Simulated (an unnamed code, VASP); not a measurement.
Sn2Te3Se in VASP and in the unnamed code

The input INCAR:

```
SYSTEM = Sn2Te3Se
PREC = Accurate
ENCUT = 520
EDIFF = 1E-7
ISMEAR = 0
SIGMA = 0.1
LREAL = .False.
LASPH = .True.
NELM = 100
ALGO = Normal
ISIF = 2
LWAVE = .False.
LCHARG = .False.
GGA = PE
NBANDS = 35
```

Contents of KPOINTS:

```
Automatic mesh
0
Gamma
  3 3 3
  0 0 0
```

POSCAR

```
Sn2Te3Se
1.0
    3.1397373900      1.8127282300      6.4601479300
   -3.1397373900      1.8127282300      6.4601479300
    0.0000000000     -3.6254564600      6.4601479300
Sn Te Se
2 3 1
Direct
    0.7047344300      0.7047344300      0.7047344300
    0.2952655700      0.2952655700      0.2952655700
    0.0000000000      0.0000000000      0.0000000000
    0.8197373600      0.8197373600      0.8197373600
    0.1802626400      0.1802626400      0.1802626400
    0.5000000000      0.5000000000      0.5000000000
```

Input for the unnamed code:

```yaml
crystal:
  lattice:
    - [3.13973739, 1.81272823, 6.46014793]
    - [-3.13973739, 1.81272823, 6.46014793]
    - [0.0, -3.62545646, 6.46014793]
  atoms:
    - { symbol: Sn, position: [0.70473443, 0.70473443, 0.70473443] }
    - { symbol: Sn, position: [0.29526557, 0.29526557, 0.29526557] }
    - { symbol: Te, position: [0.0, 0.0, 0.0] }
    - { symbol: Te, position: [0.81973736, 0.81973736, 0.81973736] }
    - { symbol: Te, position: [0.18026264, 0.18026264, 0.18026264] }
    - { symbol: Se, position: [0.5, 0.5, 0.5] }
basis:
  ecutwfc: 420
kpoints:
  mp_grid: { grid: [3, 3, 3] }
hamiltonian:
  xc: pbe
scf:
  occupations: { method: gaussian, width: 0.1 }
  lower_state_search: "off"
output:
  forces: true
  stress: true
  eigenvalues: true
```

Alike in both runs: task single point; functional PBE; k mesh 3 × 3 × 3; occupations gaussian, width 0.1 eV; no spin polarisation.

|  | VASP | unnamed code |
| --- | --- | --- |
| version | VASP 6.6.1 | unnamed code |
| potentials or method | VASP PAW PBE potentials, release 64 (Sn_d, Te, Se) | scalar-relativistic, plane waves, PAW |
| plane-wave cutoff (eV) | 520 | 420 |
| valence electrons in the cell | 52 | 92 |

```tsv
	VASP	unnamed code	unnamed code less VASP
gap on the k mesh at the Fermi level (eV)	none	none	-
pressure (GPa)	7.8	7.8	+0.06
traceless stress, the component that is largest in VASP (GPa)	22.53	22.65	+0.128
rms of the force components (eV/Å)	4.910	4.929	+0.0186
```

Atom by atom the forces differ by 0.019 eV/Å (rms over components). A gap of «none» marks a metal or a gap that the smearing closes. The functional is the same, so the differences come from potentials, cutoffs and numerics. VASP's potentials hold 52 valence electrons a cell and the unnamed code's 92, so a difference there can come from the potentials and not from the codes.

The k mesh is coarse, so the values compare programs but aren't converged. Spin-orbit coupling is off throughout.

Cost of the runs:

|  | VASP | unnamed code |
| --- | --- | --- |
| wall time | not given | 5.8 s |
| run on | 1 core | 1 thread |
| processor | Intel Xeon 8259CL | Intel Xeon at 2.7 GHz |
| launch command | `mpirun -np 1 vasp_std > vasp.out` | `dft run input.yaml --threads 1 --pin off --max-ram 2560MiB --backend cpu --events-out ev --progress --plain --runs-dir out` |

Each time is that of a single run on a shared host, so it is rough. A time includes anything else that the run computed. The unnamed code was a development build. These times show the scale of the cost.
